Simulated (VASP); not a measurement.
# Li (Fm-3m) in VASP: single point with r2SCAN

Aim: the single point of Li with r2SCAN.

Everything below comes from runs of VASP 6.6.1. Logs are shortened: lines on timing, memory, paths and dates and some standing lists are left out, and cuts for length are marked.

### 1 The cell of the first run

It takes space group Fm-3m (No. 225, cubic). Conventional cell: a = 4.287 Å, b = 4.287 Å, c = 4.287 Å, α = 90.00°, β = 90.00°, γ = 90.00°. Li (site symmetry m-3m) has 12 Li at 3.03 Å within 4.0 Å.

This isn't the form of Li at room conditions, which is bcc.

### 2 Single point, r2SCAN (19.70 Å³/atom)

POSCAR reads:

```
Li
1.0
    0.0000000000      2.1435335537      2.1435335537
    2.1435335537      0.0000000000      2.1435335537
    2.1435335537      2.1435335537      0.0000000000
Li
1
Direct
    0.0000000000      0.0000000000      0.0000000000
```

INCAR.step1 reads:

```
SYSTEM = Li
PREC = Accurate
ENCUT = 830
ISMEAR = 0
SIGMA = 0.1
LREAL = .FALSE.
LASPH = .TRUE.
NELM = 120
NBANDS = 8
GGA = PE
ALGO = Normal
EDIFF = 1E-5
LWAVE = .TRUE.
LCHARG = .FALSE.
GGA_COMPAT = .FALSE.
```

INCAR.step2 reads:

```
SYSTEM = Li
PREC = Accurate
ENCUT = 830
EDIFF = 1E-6
ISMEAR = 0
SIGMA = 0.1
LREAL = .FALSE.
LASPH = .TRUE.
NELM = 120
ALGO = Normal
ISIF = 2
LWAVE = .FALSE.
LCHARG = .FALSE.
METAGGA = R2SCAN
LMIXTAU = .TRUE.
NBANDS = 8
ISTART = 1
GGA_COMPAT = .FALSE.
```

KPOINTS reads:

```
regular mesh
0
G
  16 16 16
  0 0 0
```

Potentials or basis: VASP PAW PBE potentials, release 64 (Li_sv).

On the command line:

```sh
$ cat potpaw_PBE.64/Li_sv/POTCAR > POTCAR
$ cp INCAR.step1 INCAR
$ mpirun -np 1 vasp_std > vasp.out
$ cp INCAR.step2 INCAR
$ mpirun -np 1 vasp_std > vasp.out
```

OUTCAR:

```text
SYSTEM = Li
   PREC = Accurate
   ENCUT = 830
   EDIFF = 1E-6
   ISMEAR = 0
   LREAL = .FALSE.
   LASPH = .TRUE.
   NELM = 120
   ISIF = 2
   METAGGA = R2SCAN
   ISTART = 1

 ion  position               nearest neighbor table
   1  0.000  0.000  0.000-

  LATTYP: Found a face centered cubic cell.
 ALAT       =     4.2870671074

  Lattice vectors:

 A1 = (   0.0000000000,   2.1435335537,   2.1435335537)
 A2 = (   2.1435335537,   0.0000000000,   2.1435335537)
 A3 = (   2.1435335537,   2.1435335537,   0.0000000000)

Analysis of symmetry for initial positions (statically):
=====================================================================
 Subroutine PRICEL returns:
 Original cell was already a primitive cell.

 Routine SETGRP: Setting up the symmetry group for a
 face centered cubic supercell.

 Subroutine GETGRP returns: Found 48 space group operations
 (whereof 48 operations were pure point group operations)
 out of a pool of 48 trial point group operations.

The static configuration has the point symmetry O_h .

Analysis of symmetry for dynamics (positions and initial velocities):
=====================================================================
 Subroutine PRICEL returns:
 Original cell was already a primitive cell.

 Routine SETGRP: Setting up the symmetry group for a
 face centered cubic supercell.

 Subroutine GETGRP returns: Found 48 space group operations
 (whereof 48 operations were pure point group operations)
 out of a pool of 48 trial point group operations.

The dynamic configuration has the point symmetry O_h .

 Subroutine INISYM returns: Found 48 space group operations
 (whereof 48 operations are pure point group operations),
 and found     1 'primitive' translations

----------------------------------------------------------------------------------------

                                     Primitive cell

  volume of cell :      19.6979

  direct lattice vectors                    reciprocal lattice vectors
     0.000000000  2.143533554  2.143533554    -0.233259703  0.233259703  0.233259703
     2.143533554  0.000000000  2.143533554     0.233259703 -0.233259703  0.233259703
     2.143533554  2.143533554  0.000000000     0.233259703  0.233259703 -0.233259703

  length of vectors
     3.031414223  3.031414223  3.031414223     0.404017657  0.404017657  0.404017657

  position of ions in fractional coordinates (direct lattice)
     0.000000000  0.000000000  0.000000000

  ion indices of the primitive-cell ions
   primitive index   ion index
                 1           1

----------------------------------------------------------------------------------------

 KPOINTS: regular mesh

Automatic generation of k-mesh.
 Grid dimensions read from file:
 generate k-points for:   16   16   16

 Generating k-lattice:

  Cartesian coordinates                     Fractional coordinates (reciprocal lattice)
    -0.014578731  0.014578731  0.014578731     0.062500000  0.000000000  0.000000000
     0.014578731 -0.014578731  0.014578731     0.000000000  0.062500000  0.000000000
     0.014578731  0.014578731 -0.014578731     0.000000000  0.000000000  0.062500000

  Length of vectors
     0.025251104  0.025251104  0.025251104

  Shift w.r.t. Gamma in fractional coordinates (k-lattice)
     0.000000000  0.000000000  0.000000000

 Subroutine IBZKPT returns following result:
 ===========================================

 Found    145 irreducible k-points:

 Following reciprocal coordinates:
            Coordinates               Weight
  0.000000  0.000000  0.000000      1.000000
  0.062500  0.000000  0.000000      8.000000
  0.125000  0.000000  0.000000      8.000000
  0.187500  0.000000  0.000000      8.000000
  0.250000  0.000000  0.000000      8.000000
  0.312500  0.000000  0.000000      8.000000
[... 16 lines left out ...]
 -0.125000  0.062500  0.000000     24.000000
 -0.062500  0.062500  0.000000     12.000000
 [... further k-points ...]
   k-points           NKPTS =    145   k-points in BZ     NKDIM =    145   number of bands    NBANDS=      8
   number of dos      NEDOS =    301   number of ions     NIONS =      1
   total plane-waves  NPLWV =  21952
   dimension x,y,z NGX =    28 NGY =   28 NGZ =   28
   dimension x,y,z NGXF=    56 NGYF=   56 NGZF=   56
   ions per type =               1
   NGX,Y,Z   is equivalent  to a cutoff of  15.36, 15.36, 15.36 a.u.
   NGXF,Y,Z  is equivalent  to a cutoff of  30.71, 30.71, 30.71 a.u.
 SYSTEM =  Li
   PREC   = accura    normal or accurate (medium, high low for compatibility)
   ISTART =      1    job   : 0-new  1-cont  2-samecut
   ICHARG =      0    charge: 1-file 2-atom 10-const
   ISPIN  =      1    spin polarized calculation?
   LNONCOLLINEAR =      F non collinear calculations
   LSORBIT =      F    spin-orbit coupling
   LASPH  =      T    aspherical Exc in radial PAW
   ENCUT  =  830.0 eV  61.00 Ry    7.81 a.u.   7.12  7.12  7.12*2*pi/ulx,y,z
   NELM   =    120;   NELMIN=  2; NELMDL=  0     # of ELM steps
   EDIFF  = 0.1E-05   stopping-criterion for ELM
   LREAL  =      F    real-space projection
   EDIFFG = 0.1E-04   stopping-criterion for IOM
   NSW    =      0    number of steps for IOM
   IBRION =     -1    ionic relax: 0-MD 1-quasi-New 2-CG
   NFREE  =      0    steps in history (QN), initial steepest desc. (CG)
   ISIF   =      2    stress and relaxation
   ISYM   =      2    0-nonsym 1-usesym 2-fastsym
   POTIM  = 0.5000    time-step for ionic-motion
   TEBEG  =    0.0;   TEEND  =   0.0 temperature during run
   PSTRESS=    0.0 pullay stress
   NELECT =       3.0000    total number of electrons
   NUPDOWN=      -1.0000    fix difference up-down
   EMIN   =  10.00;   EMAX   =-10.00  energy-range for DOS
   EFERMI =   0.00;   METHOD = LEGACY
   ISMEAR =     0;   SIGMA  =   0.10  broadening in eV -4-tet -1-fermi 0-gaus
   EFERMI_NEDOS =   21; number of points for ismear=-14 and -15
   IALGO  =     38    algorithm
   IMIX   =      4    mixing-type and parameters
     AMIX     =   0.40;   BMIX     =  1.00
     AMIX_MAG =   1.60;   BMIX_MAG =  1.00
  volume/ion in A,a.u.               =      19.70       132.93
  Fermi-wavevector in a.u.,A,eV,Ry     =   0.874262  1.652116 10.399397  0.764334
  Thomas-Fermi vector in A             =   1.993768
   LORBIT       =      0    0 simple, 1 ext, 2 COOP (PROOUT), +10 PAW based schemes
   METAGGA = R2SCAN    functional components
   LHFCALC =     F    Hartree Fock is set to
   AEXX    =    0.0000 exact exchange contribution
   IVDW    =     0    specifies the selected vdW correction
   LEPSILON=     F    determine dielectric tensor
   LRPA    =     F    only Hartree local field effects (RPA)
 non-spin polarized calculation
 Gauss-broadening in eV      SIGMA  =   0.10
  energy-cutoff  :      830.00
  volume of cell :       19.70
 maximum number of plane-waves:      1090
   NGX = 15   NGY = 15   NGZ = 15

 number of electron       3.0000001 magnetization

 Free energy of the ion-electron system (eV)
  ---------------------------------------------------
  ext. energy  EPLUGINS =         0.00000000
  ---------------------------------------------------
  free energy    TOTEN  =        -2.38498532 eV

  energy without entropy =       -2.38297974  energy(sigma->0) =       -2.38398253

 E-fermi :   0.6857     XC(G=0):  -7.5186

 val. band max:        0.6184522605   @ k =   0.4375   0.3750   0.0625
 cond. band min:       0.6914828144   @ k =   0.5000   0.0000   0.0000
 fundamental gap:      0.0730305539
 Fermi energy:         0.6857046621

 k-point     1 :       0.0000    0.0000    0.0000
  band No.  band energies     occupation
      1     -47.2906      2.00000
      2      -3.2122      2.00000
      3      16.9979      0.00000
      4      16.9979      0.00000
      5      16.9980      0.00000
      6      20.4282      0.00000
      7      20.4282      0.00000
      8      20.4283      0.00000

 k-point     2 :       0.0625    0.0000    0.0000
  band No.  band energies     occupation
      1     -47.2898      2.00000
      2      -3.1350      2.00000
      3      15.9674      0.00000
      4      16.7763      0.00000
      5      16.7763      0.00000
      6      19.9026      0.00000
      7      20.7939      0.00000
      8      20.7939      0.00000

 k-point     3 :       0.1250    0.0000    0.0000
  band No.  band energies     occupation
      1     -47.2875      2.00000
      2      -2.9040      2.00000
      3      13.8768      0.00000
      4      16.3125      0.00000
      5      16.3125      0.00000
      6      19.9134      0.00000
      7      21.5879      0.00000
      8      21.5880      0.00000

 k-point     4 :       0.1875    0.0000    0.0000
  band No.  band energies     occupation
      1     -47.2840      2.00000
      2      -2.5193      2.00000
      3      11.6525      0.00000
      4      15.8471      0.00000
      5      15.8471      0.00000
      6      20.1784      0.00000
      7      21.8833      0.00000
      8      21.8833      0.00000

 k-point     5 :       0.2500    0.0000    0.0000
  band No.  band energies     occupation
      1     -47.2799      2.00000
      2      -1.9835      2.00000
      3       9.5334      0.00000
      4      15.4760      0.00000
      5      15.4760      0.00000
      6      20.3548      0.00000
      7      21.0772      0.00000
      8      21.0772      0.00000

 k-point     6 :       0.3125    0.0000    0.0000
  band No.  band energies     occupation
      1     -47.2758      2.00000
      2      -1.3057      2.00000
      3       7.5947      0.00000
      4      15.2242      0.00000
      5      15.2243      0.00000
      6      20.1121      0.00000
      7      20.1121      0.00000
      8      20.1804      0.00000

 k-point     7 :       0.3750    0.0000    0.0000
  band No.  band energies     occupation
      1     -47.2723      2.00000
      2      -0.5158      2.00000
      3       5.8924      0.00000
      4      15.0837      0.00000
      5      15.0837      0.00000
      6      19.3276      0.00000
      7      19.3276      0.00000
      8      19.8438      0.00000
[... 133 lines left out ...]
 k-point    20 :      -0.3125    0.0625    0.0000
  band No.  band energies     occupation
      1     -47.2741      2.00000
      2      -0.9787      2.00000
      3       7.0327      0.00000
      4      13.9546      0.00000
      5      15.6949      0.00000
      6      18.9268      0.00000
      7      19.4600      0.00000
      8      21.9753      0.00000

 k-point    21 :      -0.2500    0.0625    0.0000
  band No.  band energies     occupation
      1     -47.2780      2.00000
      2      -1.7015      2.00000
      3       8.8940      0.00000
      4      14.0765      0.00000
      5      16.1401      0.00000
      6      19.7033      0.00000
      7      20.1496      0.00000
      8      21.6942      0.00000

 k-point    22 :      -0.1875    0.0625    0.0000
  band No.  band energies     occupation
      1     -47.2821      2.00000
      2      -2.2876      2.00000
      3      10.9447      0.00000
      4      14.3642      0.00000
      5      16.5764      0.00000
      6      20.1408      0.00000
      7      21.0164      0.00000
      8      21.6970      0.00000

 k-point    23 :      -0.1250    0.0625    0.0000
  band No.  band energies     occupation
      1     -47.2858      2.00000
      2      -2.7238      2.00000
      3      13.1141      0.00000
      4      14.8132      0.00000
      5      16.9552      0.00000
      6      19.8911      0.00000
      7      21.1910      0.00000
      8      22.5847      0.00000

 k-point    24 :      -0.0625    0.0625    0.0000
  band No.  band energies     occupation
      1     -47.2885      2.00000
      2      -3.0065      2.00000
      3      15.1436      0.00000
      4      15.4883      0.00000
      5      17.0944      0.00000
      6      19.6610      0.00000
      7      20.7022      0.00000
      8      22.1825      0.00000

 [... further k-points ...]

------------------------ aborting loop because EDIFF is reached ----------------------------------------

  FORCE on cell =-STRESS in cart. coord.  units (eV):
  Direction    XX          YY          ZZ          XY          YZ          ZX
  --------------------------------------------------------------------------------------
  -------------------------------------------------------------------------------------
  Total        0.0539955      0.0539955      0.0539955     -0.0000000     -0.0000000     -0.0000000
  in kB        4.3918452      4.3918452      4.3918452     -0.0000000     -0.0000000     -0.0000000
  external PRESSURE =       4.3918452 kB  Pullay stress =       0.0000000 kB

 VOLUME and BASIS-vectors are now :
 -----------------------------------------------------------------------------
  energy-cutoff  :      830.00
  volume of cell :       19.70
      direct lattice vectors                 reciprocal lattice vectors
     0.000000000  2.143533554  2.143533554    -0.233259703  0.233259703  0.233259703
     2.143533554  0.000000000  2.143533554     0.233259703 -0.233259703  0.233259703
     2.143533554  2.143533554  0.000000000     0.233259703  0.233259703 -0.233259703

 POSITION                                       TOTAL-FORCE (eV/Angst)
 -----------------------------------------------------------------------------------
      0.00000      0.00000      0.00000        -0.000000      0.000000      0.000000
 -----------------------------------------------------------------------------------
    total drift:                               -0.000000     -0.000000     -0.000000

  FREE ENERGIE OF THE ION-ELECTRON SYSTEM (eV)
  ---------------------------------------------------
  free  energy   TOTEN  =        -2.3849853168 eV

  energy  without entropy=       -2.3829797404  energy(sigma->0) =       -2.38398253
```

Wall time 1.7 min (1 thread of Intel Xeon 8481C, shared host); peak memory 0.18 GiB.

Results:

* Free energy: -2.3850 eV
* Pressure: 0.4 GPa
* Band gap on the k mesh: zero (an odd number of electrons rules out a gap without spin polarisation)

Caveat: the PAW data sets were made with another functional, which shifts forces and pressure a little.

The gap in the log of VASP goes by the Fermi energy; the results here count the filled bands.